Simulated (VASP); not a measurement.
# Al16N16F (a cell with a defect) in VASP: a series of runs

The runs below take Al16N16F (a cell with a defect) through single point, with PBE.

Everything below comes from runs of VASP 6.6.1. Logs are shortened: lines on timing, memory, paths and dates and some standing lists are left out, and cuts for length are marked.

### 1 The cell of the first run

The cell holds a defect, 33 atoms: a = 6.260 Å, b = 6.260 Å, c = 10.035 Å, α = 90.00°, β = 90.00°, γ = 120.00°.

### 2 Single point, PBE

The input, INCAR:

```
  PREC = Accurate
  ENCUT = 520
  EDIFF = 1E-6
  ISMEAR = -1
  SIGMA = 0.01
  LREAL = Auto
  LASPH = True
  NELM = 120
  ALGO = Normal
  ISIF = 2
  LWAVE = False
  LCHARG = False
  GGA = PE
  NELECT = 136.0
  NBANDS = 90
  GGA_COMPAT = False
```

The input, KPOINTS:

```
Automatic mesh
0
Gamma
  1 1 1
```

The input, POSCAR:

```
Al16N16F
1.0
    6.2595139100      0.0000000600      0.0000000000
   -3.1297570100      5.4208980300      0.0000000000
    0.0000000000      0.0000000000     10.0348065900
Al N F
16 16 1
Direct
    0.3331929613      0.1677024683      0.2505585910
    0.1674771936      0.3347773708      0.5005381972
    0.3383823481      0.1702937363      0.7468686051
    0.1639103672      0.3276427596      1.0006375220
    0.3341865532      0.6681935281      0.2598216494
    0.1674810085      0.8349094495      0.5005295274
    0.3341884046      0.6681985088      0.7519282940
    0.1639094629      0.8384697452      1.0006289518
    0.8346858931      0.1677024627      0.2505581924
    0.6675210281      0.3348640668      0.4966598963
    0.8320886159      0.1702931774      0.7468692030
    0.6675211697      0.3348649891      0.9946089056
    0.8346904904      0.6692020270      0.2505645702
    0.6676077676      0.8349092595      0.5005297267
    0.8320899312      0.6640012282      0.7468591380
    0.6747394739      0.8384699241      1.0006296494
    0.3338767312      0.1680472451      0.4437849360
    0.1731408557      0.3461050142      0.2043660714
    0.3480556858      0.1751300198      0.9339101771
    0.1673747198      0.3345724232      0.6930367753
    0.3341852191      0.6681914989      0.4528690174
    0.1731448974      0.8292458122      0.2043905861
    0.3341884474      0.6681979554      0.9469883565
    0.1673795640      0.8350120155      0.6930305968
    0.8343465063      0.1680461327      0.4437849360
    0.6675253451      0.3348736593      0.1911389106
    0.8272514021      0.1751294610      0.9339112733
    0.6675184208      0.3348585326      0.6836519407
    0.8343440533      0.6685091529      0.4437918120
    0.6562799894      0.8292454379      0.2043893902
    0.8272489436      0.6543192531      0.9338961260
    0.6678115936      0.8350114566      0.6930304972
    0.0008414725      0.0015017807      0.0683790957
```

Potentials or basis: VASP PAW PBE potentials, release 64 (Al, N, F).

On the command line:

```sh
$ cat potpaw_PBE.64/Al/POTCAR potpaw_PBE.64/N/POTCAR potpaw_PBE.64/F/POTCAR > POTCAR
$ mpirun -np 1 vasp_gam > vasp.out
```

OUTCAR:

```text
PREC = Accurate
   ENCUT = 520
   EDIFF = 1E-6
   ISMEAR = -1
   LREAL = Auto
   LASPH = True
   NELM = 120
   ISIF = 2
   GGA = PE
   NELECT = 136.0

 ion  position               nearest neighbor table
   1  0.333  0.168  0.251-  22 1.89  18 1.89  26 1.91  17 1.94  33 2.57  10 3.06   4 3.08   8 3.08
                             6 3.09   2 3.09  13 3.12   9 3.12   5 3.13   5 3.13   9 3.14  13 3.14
   2  0.167  0.335  0.501-  21 1.87  17 1.89  25 1.89  20 1.93   5 3.02   3 3.07  11 3.07   1 3.09
                             9 3.09   7 3.10  14 3.13   6 3.13  10 3.13  10 3.13   6 3.13  14 3.13
   3  0.338  0.170  0.747-  19 1.88  28 1.89  24 1.90  20 1.90  12 3.06   2 3.07   6 3.07  10 3.08
                            11 3.09  15 3.09   8 3.12   4 3.12   7 3.13   7 3.13  15 3.17  11 3.17
   4  0.164  0.328  0.001-  33 1.89  23 1.92  19 1.95  27 1.95  18 2.05  16 3.06   8 3.06   1 3.08
                             9 3.08   7 3.10  11 3.12   3 3.12  12 3.13  12 3.13   5 3.19   8 3.20
   5  0.334  0.668  0.260-  22 1.83  30 1.83  18 1.83  21 1.94   6 3.02  14 3.02   2 3.02   1 3.13
                             9 3.13  13 3.13  13 3.13   9 3.13   1 3.13   4 3.19  16 3.19   8 3.19
   6  0.167  0.835  0.501-  21 1.87  29 1.89  17 1.89  24 1.93   5 3.02  15 3.07   3 3.07  13 3.09
                             1 3.09   7 3.10   2 3.13  14 3.13  10 3.13  10 3.13  14 3.13   2 3.13
   7  0.334  0.668  0.752-  24 1.90  20 1.90  32 1.90  23 1.96   2 3.10   6 3.10  14 3.10   8 3.10
                            16 3.10   4 3.10  11 3.13   3 3.13  15 3.13  15 3.13   3 3.13  11 3.13
   8  0.164  0.838  0.001-  33 1.89  23 1.92  19 1.95  31 1.95  22 2.05  16 3.06   4 3.06   1 3.08
                            13 3.08   7 3.10   3 3.12  15 3.12  12 3.13  12 3.13   5 3.19   4 3.20
   9  0.835  0.168  0.251-  30 1.89  18 1.89  26 1.91  25 1.94  33 2.57  10 3.06   4 3.08  16 3.08
[... 16 lines left out ...]
  18  0.173  0.346  0.204-   5 1.83   1 1.89   9 1.89   4 2.05
  19  0.348  0.175  0.934-  12 1.84   3 1.88   8 1.95   4 1.95
  20  0.167  0.335  0.693-   3 1.90  11 1.90   7 1.90   2 1.93
  21  0.334  0.668  0.453-   2 1.87   6 1.87  14 1.87   5 1.94
  22  0.173  0.829  0.204-   5 1.83   1 1.89  13 1.89   8 2.05
[... 8 lines left out ...]
  31  0.827  0.654  0.934-  12 1.84  15 1.88   8 1.95  16 1.95
  32  0.668  0.835  0.693-  11 1.90  15 1.90   7 1.90  14 1.93
  33  0.001  0.002  0.068-   8 1.89  16 1.89   4 1.89  13 2.57   1 2.57   9 2.57

  LATTYP: Found a hexagonal cell.
 ALAT       =     6.2595139100
 C/A-ratio  =     1.6031287308

  Lattice vectors:

 A1 = (   6.2595139100,   0.0000000600,   0.0000000000)
 A2 = (  -3.1297570100,   5.4208980300,   0.0000000000)
 A3 = (   0.0000000000,   0.0000000000,  10.0348065900)

Analysis of symmetry for initial positions (statically):
=====================================================================
 Subroutine PRICEL returns:
 Original cell was already a primitive cell.

 Routine SETGRP: Setting up the symmetry group for a
 hexagonal supercell.

[... 171 lines left out ...]
   EMIN   =  10.00;   EMAX   =-10.00  energy-range for DOS
   EFERMI =   0.00;   METHOD = LEGACY
   ISMEAR =    -1;   SIGMA  =   0.01  broadening in eV -4-tet -1-fermi 0-gaus
   EFERMI_NEDOS =   21; number of points for ismear=-14 and -15
   IALGO  =     38    algorithm
   IMIX   =      4    mixing-type and parameters
     AMIX     =   0.40;   BMIX     =  1.00
     AMIX_MAG =   1.60;   BMIX_MAG =  1.00
  volume/ion in A,a.u.               =      10.32        69.63
  Fermi-wavevector in a.u.,A,eV,Ry     =   1.205630  2.278311 19.776675  1.453545
  Thomas-Fermi vector in A             =   2.341321
   LORBIT       =      0    0 simple, 1 ext, 2 COOP (PROOUT), +10 PAW based schemes
   GGA     = PE    functional components
   LHFCALC =     F    Hartree Fock is set to
   AEXX    =    0.0000 exact exchange contribution
   IVDW    =     0    specifies the selected vdW correction
   LEPSILON=     F    determine dielectric tensor
   LRPA    =     F    only Hartree local field effects (RPA)
 non-spin polarized calculation
  energy-cutoff  :      520.00
  volume of cell :      340.50
 maximum number of plane-waves:      4582
 NGX is ok and might be reduce to    48

 number of electron     135.9999989 magnetization

 Free energy of the ion-electron system (eV)
  ---------------------------------------------------
  ext. energy  EPLUGINS =         0.00000000
  ---------------------------------------------------
  free energy    TOTEN  =      -222.96907648 eV

  energy without entropy =     -222.96907648  energy(sigma->0) =     -222.96907648

 E-fermi :   6.7938     XC(G=0): -10.9347

 val. band max:        6.5361308879   @ k =   0.0000   0.0000   0.0000
 cond. band min:      10.3513703406   @ k =   0.0000   0.0000   0.0000
 fundamental gap:      3.8152394527
 Fermi energy:         6.7937804362

 k-point     1 :       0.0000    0.0000    0.0000
  band No.  band energies     occupation
      1     -18.0028      2.00000
      2      -8.8081      2.00000
      3      -7.9842      2.00000
      4      -7.6393      2.00000
      5      -6.9407      2.00000
      6      -6.9352      2.00000
[... 72 lines left out ...]
     79      12.1138      0.00000
     80      12.1138      0.00000
 [bands above 80 left out]

------------------------ aborting loop because EDIFF is reached ----------------------------------------

  FORCE on cell =-STRESS in cart. coord.  units (eV):
  Direction    XX          YY          ZZ          XY          YZ          ZX
  --------------------------------------------------------------------------------------
  -------------------------------------------------------------------------------------
  Total       31.7685196     31.7771481      2.7825320     -0.0000000     -0.0018704      0.0000000
  in kB      149.4812444    149.5218439     13.0927202     -0.0000001     -0.0088009      0.0000000
  external PRESSURE =     104.0319362 kB  Pullay stress =       0.0000000 kB

 VOLUME and BASIS-vectors are now :
 -----------------------------------------------------------------------------
  energy-cutoff  :      520.00
  volume of cell :      340.50
      direct lattice vectors                 reciprocal lattice vectors
     6.259513910  0.000000060  0.000000000     0.159756813  0.092235641  0.000000000
    -3.129757010  5.420898030  0.000000000    -0.000000002  0.184471279  0.000000000
     0.000000000  0.000000000 10.034806590     0.000000000  0.000000000  0.099653141

 POSITION                                       TOTAL-FORCE (eV/Angst)
 -----------------------------------------------------------------------------------
      1.56076      0.90910      2.51431        -0.004354     -0.001836     -0.002608
      0.00055      1.81479      5.02280        -0.000000      0.000287     -0.000197
      1.58513      0.92314      7.49468         0.000341     -0.000149     -0.006282
      0.00056      1.77612      0.00640        -0.000000      0.017095     -0.000545
      0.00056      3.62221      2.60726        -0.000000      0.004919      0.005509
     -1.56471      4.52596      5.02272        -0.000100      0.000662     -0.000192
[... 25 lines left out ...]
      1.56679      4.52651      6.95443         0.002454      0.000759     -0.000134
      0.00057      0.00814      0.68617         0.000000     -0.002802      0.016803
 -----------------------------------------------------------------------------------
    total drift:                                0.100556      0.017737     -0.000345

  FREE ENERGIE OF THE ION-ELECTRON SYSTEM (eV)
  ---------------------------------------------------
  free  energy   TOTEN  =      -222.9690764790 eV

  energy  without entropy=     -222.9690764789  energy(sigma->0) =     -222.96907648
```

It took 81 s on 1 thread of Intel Xeon 8481C, shared host; peak memory 0.42 GiB.

Results:

* Free energy: -222.9691 eV
* Largest force: 0.017 eV/Å

Forces in eV/Å, atoms in the order of the input:
```
Al  -0.004 -0.002 -0.003
Al   0.000  0.000  0.000
Al   0.000  0.000 -0.006
Al   0.000  0.017 -0.001
Al   0.000  0.005  0.006
Al   0.000  0.001  0.000
Al   0.000  0.001 -0.001
Al   0.013 -0.009  0.001
Al   0.004 -0.002 -0.003
Al   0.000  0.003 -0.002
Al   0.000  0.000 -0.006
Al   0.000 -0.001  0.006
Al   0.000  0.003 -0.002
Al   0.000  0.001  0.000
Al   0.000  0.000 -0.003
Al  -0.013 -0.009  0.001
N    0.001  0.001  0.000
N    0.000  0.000 -0.001
N   -0.001 -0.001  0.005
N    0.000 -0.003 -0.001
N    0.000 -0.001 -0.003
N    0.000 -0.001 -0.002
N    0.000 -0.001 -0.003
N   -0.002  0.001  0.000
N   -0.001  0.001  0.000
N    0.000  0.000 -0.006
N    0.001 -0.001  0.005
N    0.000  0.000  0.001
N    0.000 -0.002  0.000
N    0.000 -0.001 -0.002
N    0.000  0.002  0.005
N    0.002  0.001  0.000
F    0.000 -0.003  0.017
```

Levels at points of the mesh, in eV from the Fermi level:
```tsv
k point	band 66	band 67	band 68	band 69	band 70	band 71
(0.00, 0.00, 0.00)	-0.39	-0.39	-0.26	3.56	4.67	4.67
```

Caveat: the k points lie up to 1.16 Å⁻¹ apart, too coarse for converged energies, forces and pressures; the cell carries a net charge on a neutralising background, which shifts energy and pressure; the cell is charged against a uniform background, so pressure and absolute levels hang on convention.

### 3 Single point, PBE

The input, INCAR:

```
SYSTEM = Al16N16F
PREC     = Accurate       ! precision mode
ENCUT    = 520            ! plane-wave cutoff, eV
EDIFF    = 1E-6           ! SCF threshold, eV
ISMEAR   = -1             ! smearing method
SIGMA    = 0.01           ! smearing width, eV
LREAL    = Auto         
LASPH    = .True.         ! aspherical terms in the spheres
NELM     = 120            ! most SCF steps
ALGO     = Normal         ! electronic algorithm
ISIF     = 2              ! what is computed and relaxed
LWAVE    = .False.        ! write WAVECAR
LCHARG   = .False.        ! write CHGCAR
GGA      = PE             ! functional
NBANDS   = 90             ! bands
NELECT   = 136.0        
GGA_COMPAT= .False.
```

The input, KPOINTS:

```
Automatic mesh
0
Gamma
  1 1 1
  0 0 0
```

The input, POSCAR:

```
Al16N16F
1.0
    6.2595139100      0.0000000600      0.0000000000
   -3.1297570100      5.4208980300      0.0000000000
    0.0000000000      0.0000000000     10.0348065900
Al N F
16 16 1
Direct
    0.3291080363      0.1655640773      0.2419228491
    0.1652942813      0.3303725656      0.4991159476
    0.3330558875      0.1676129997      0.7526547654
    0.1737140686      0.3471162857      1.0040408761
    0.3342618425      0.6682287621      0.2648800429
    0.1652654319      0.8370810454      0.4991568054
    0.3341941805      0.6681988777      0.7414913216
    0.1736673140      0.8287630508      1.0040504428
    0.8367380785      0.1656721718      0.2419402884
    0.6675123411      0.3348345514      0.4948715210
    0.8347902756      0.1676521021      0.7526647307
    0.6675523885      0.3348779021      1.0026133448
    0.8366848341      0.6731910340      0.2420212067
    0.6720198172      0.8371254974      0.4991889933
    0.8347443180      0.6693068067      0.7526872523
    0.6553347295      0.8288045515      1.0040294160
    0.3333622431      0.1677218378      0.4396228229
    0.1884706357      0.3764191795      0.1922850214
    0.3336113612      0.1678932116      0.9473697290
    0.1649095925      0.3295904074      0.6922733326
    0.3342207748      0.6682178783      0.4593139846
    0.1883918133      0.8141549545      0.1922353941
    0.3342010267      0.6681854113      0.9288554708
    0.1648519793      0.8374411334      0.6922999400
    0.8345940675      0.1677626004      0.4396228229
    0.6676196336      0.3350267705      0.1927386425
    0.8345852168      0.1679548195      0.9473687325
    0.6675440962      0.3348852810      0.6934014062
    0.8345883954      0.6690575860      0.4395626324
    0.6260030975      0.8143265079      0.1921988214
    0.8345361501      0.6688786489      0.9473621554
    0.6727820561      0.8374802357      0.6923240560
    0.0009115952      0.0015397818      0.1922223396
```

Potentials or basis: VASP PAW PBE potentials, release 64 (Al, N, F).

On the command line:

```sh
$ cat potpaw_PBE.64/Al/POTCAR potpaw_PBE.64/N/POTCAR potpaw_PBE.64/F/POTCAR > POTCAR
$ mpirun -np 1 vasp_gam > vasp.out
```

Run time: 2.1 min. Hardware: 1 thread of Intel Xeon 8481C, shared host; peak memory 0.41 GiB.

Results (log left out):

```
Free energy   : -220.4975 eV
Largest force : 0.028 eV/Å
```

Forces in eV/Å, atoms in the order of the input:
```
Al   0.011  0.012  0.014
Al   0.002  0.001  0.001
Al   0.002  0.005  0.000
Al  -0.001  0.005  0.010
Al  -0.002  0.007 -0.005
Al  -0.001 -0.001 -0.002
Al   0.000 -0.002  0.006
Al   0.005 -0.006  0.004
Al  -0.003  0.008  0.008
Al  -0.001  0.001  0.012
Al  -0.002  0.005  0.001
Al   0.001  0.010 -0.012
Al  -0.001  0.013 -0.004
Al   0.002 -0.002 -0.004
Al   0.000 -0.003  0.001
Al  -0.005 -0.004  0.005
N   -0.003  0.001 -0.002
N   -0.006 -0.009  0.004
N   -0.001 -0.002 -0.003
N    0.000  0.002 -0.001
N    0.000 -0.002 -0.028
N   -0.008 -0.008  0.011
N    0.000  0.002  0.003
N    0.003  0.002 -0.002
N    0.003  0.002 -0.002
N    0.001 -0.015 -0.004
N    0.000 -0.002 -0.003
N    0.000 -0.003  0.002
N    0.002 -0.003  0.007
N    0.014 -0.003  0.012
N    0.000 -0.002 -0.002
N   -0.001  0.002 -0.003
F   -0.008 -0.011 -0.023
```

Levels at points of the mesh, in eV from the Fermi level:
| k point | band 66 | band 67 | band 68 | band 69 | band 70 | band 71 |
| --- | --- | --- | --- | --- | --- | --- |
| (0.00, 0.00, 0.00) | -1.36 | -0.29 | -0.29 | 2.49 | 3.46 | 3.46 |

Caveat: the k points lie up to 1.16 Å⁻¹ apart, too coarse for converged energies, forces and pressures; the cell carries a net charge on a neutralising background, which shifts energy and pressure; the cell is charged against a uniform background, so pressure and absolute levels hang on convention.

### 4 Single point, PBE

Changes to INCAR since step 3:

```diff
@@ -12,4 +12,6 @@
 LWAVE    = .False.        ! write WAVECAR
-LCHARG   = .False.        ! write CHGCAR
+LCHARG   = .True.         ! write CHGCAR
 GGA      = PE             ! functional
+LELF     = .True.         ! ELF
+LVHAR    = .True.       
 NBANDS   = 90             ! bands
```

KPOINTS is that of step 3.

The input, POSCAR:

```
Al16N16F
1.0
    6.2595139092      0.0000000618      0.0000000000
   -3.1297570081      5.4208980298      0.0000000000
    0.0000000000      0.0000000000     10.0348065900
Al N F
16 16 1
Direct
    0.3270286923      0.1646164515      0.2498088795
    0.1670833386      0.3339050040      0.4997331309
    0.3341473951      0.1681806405      0.7497075124
    0.1696784575      0.3390953186      0.9960276415
    0.3342440945      0.6682265209      0.2437774556
    0.1670815439      0.8353924921      0.4997406980
    0.3342453953      0.6682263130      0.7458213149
    0.1696802984      0.8327876266      0.9960205396
    0.8378491354      0.1646124915      0.2498141463
    0.6675776673      0.3348905934      0.5089933257
    0.8342924248      0.1681761446      0.7497123788
    0.6675754340      0.3348876466      1.0010744923
    0.8378508077      0.6754337626      0.2498078887
    0.6685724752      0.8353883436      0.4997357532
    0.8342920320      0.6683187172      0.7497044278
    0.6633750619      0.8327848752      0.9960250156
    0.3454930115      0.1738542507      0.4535478909
    0.1745100589      0.3487658213      0.1830793357
    0.3339433644      0.1680782310      0.9421883116
    0.1674181633      0.3345815234      0.6929509236
    0.3342467506      0.6682327652      0.4402993733
    0.1745174516      0.8279507561      0.1830671852
    0.3342471037      0.6682222776      0.9327929178
    0.1674237366      0.8350520343      0.6929572099
    0.8286195735      0.1738497577      0.4535389034
    0.6675753039      0.3348862048      0.1961455191
    0.8343929261      0.1680722770      0.9421911358
    0.6675768731      0.3348861112      0.7020658562
    0.8286199427      0.6569748588      0.4535546709
    0.6537014075      0.8279477046      0.1830740409
    0.8343933787      0.6685181404      0.9421850285
    0.6678923468      0.8350483596      0.6929528951
    0.0009106037      0.0015426800      0.3175374808
```

On the command line:

```sh
$ cat potpaw_PBE.64/Al/POTCAR potpaw_PBE.64/N/POTCAR potpaw_PBE.64/F/POTCAR > POTCAR
$ mpirun -np 1 vasp_gam > vasp.out
```

Run time: 90 s. Hardware: 1 thread of Intel Xeon 8481C, shared host; peak memory 0.41 GiB.

Results (log left out):

| Item | Value |
| --- | --- |
| Free energy | -222.9691 eV |
| Largest force | 0.017 eV/Å |

Forces in eV/Å, atoms in the order of the input:
```
Al   0.016  0.006 -0.002
Al   0.000 -0.001 -0.001
Al   0.001  0.002  0.002
Al   0.000  0.000 -0.002
Al   0.000  0.002  0.001
Al  -0.002  0.001 -0.003
Al   0.000  0.001 -0.005
Al   0.001  0.002 -0.002
Al  -0.015  0.007 -0.002
Al   0.001  0.003  0.005
Al  -0.001  0.002  0.001
Al   0.000  0.001 -0.002
Al   0.000 -0.016 -0.003
Al   0.003  0.001 -0.003
Al  -0.001  0.000  0.002
Al  -0.001  0.001 -0.003
N   -0.001 -0.001 -0.001
N    0.000 -0.002  0.004
N   -0.002 -0.002  0.000
N    0.000  0.001  0.000
N    0.000 -0.001 -0.004
N   -0.002  0.000  0.005
N    0.000 -0.001  0.004
N    0.001 -0.001  0.000
N    0.001 -0.001 -0.001
N    0.000  0.000 -0.003
N    0.002 -0.002  0.000
N    0.000  0.000 -0.008
N    0.000  0.001 -0.002
N    0.002  0.000  0.004
N    0.000  0.002  0.001
N   -0.001 -0.001  0.000
F   -0.001 -0.004  0.015
```

Levels at points of the mesh, in eV from the Fermi level:
```
           k point  band 64  band 65  band 66  band 67  band 68  band 69  band 70  band 71  band 72  band 73
(0.00, 0.00, 0.00)    -0.90    -0.90    -0.39    -0.39    -0.25     3.56     4.67     4.67     4.69     4.72
```

Caveat: the k points lie up to 1.16 Å⁻¹ apart, too coarse for converged energies, forces and pressures; the cell carries a net charge on a neutralising background, which shifts energy and pressure; the cell is charged against a uniform background, so pressure and absolute levels hang on convention.

(Continued in part 2 of 2.)
